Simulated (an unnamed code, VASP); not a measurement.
## Al3GaN4: VASP beside the unnamed code

```
Al Ga N
1.0
    -5.03808    0.00000   -0.00006
     0.00000   -3.12495    0.00000
    -0.00664    0.00000   15.32079
Al Ga N
6 2 8
Direct
  0.50009 0.50000 0.58916
  0.49990 0.50000 0.23602
  0.99939 0.50000 0.11866
  0.99958 0.50000 0.47180
  0.99934 0.00000 0.64722
  0.99915 0.00000 0.29408
  0.50054 0.00000 0.05908
  0.50072 0.00000 0.41222
  0.88932 0.00000 0.05912
  0.88951 0.00000 0.41226
  0.87764 0.50000 0.58912
  0.87745 0.50000 0.23598
  0.37465 0.50000 0.12070
  0.37484 0.50000 0.47384
  0.37693 0.00000 0.64518
  0.37674 0.00000 0.29203
```

Alike in both runs: task single point; functional r2SCAN; k mesh 5 × 7 × 2; occupations gaussian, width 0.05 eV; no spin polarisation.

|  | VASP | unnamed code |
| --- | --- | --- |
| version | VASP 6.6.1 | unnamed code |
| potentials or method | VASP PAW PBE potentials, release 64 (Al, Ga_d, N) | scalar-relativistic, plane waves, PAW |
| plane-wave cutoff (eV) | 520 | 500 |
| valence electrons in the cell | 84 | 84 |

|  | VASP | unnamed code | unnamed code less VASP |
| --- | --- | --- | --- |
| gap on the k mesh at the Fermi level (eV) | 1.39 | 1.40 | +0.009 |
| least direct gap on the mesh (eV) | 1.50 | 1.51 | +0.006 |
| pressure (GPa) | -2.9 | -2.9 | 0.00 |
| traceless stress, the component that is largest in VASP (GPa) | -3.45 | -3.47 | -0.022 |
| rms of the force components (eV/Å) | 0.813 | 0.822 | +0.0099 |

VASP's potentials were made for PBE, not for r2SCAN. Atom by atom the forces differ by 0.031 eV/Å (rms over components). With one functional, cell and mesh, what is left measures potentials, basis and numerics. The unnamed code's warnings: xc potential rough in thin density.

Time and hardware:

- unnamed code: 57 s of wall time on 2 threads of an Arm Neoverse V1, started by `dft run input.yaml --threads 2 --pin off --max-ram 5120MiB --backend cpu --events-out ev --progress --plain --runs-dir out`.

Each run was timed once on a shared host, so it is rough. A time includes anything else that the run computed. The unnamed code was a development build.
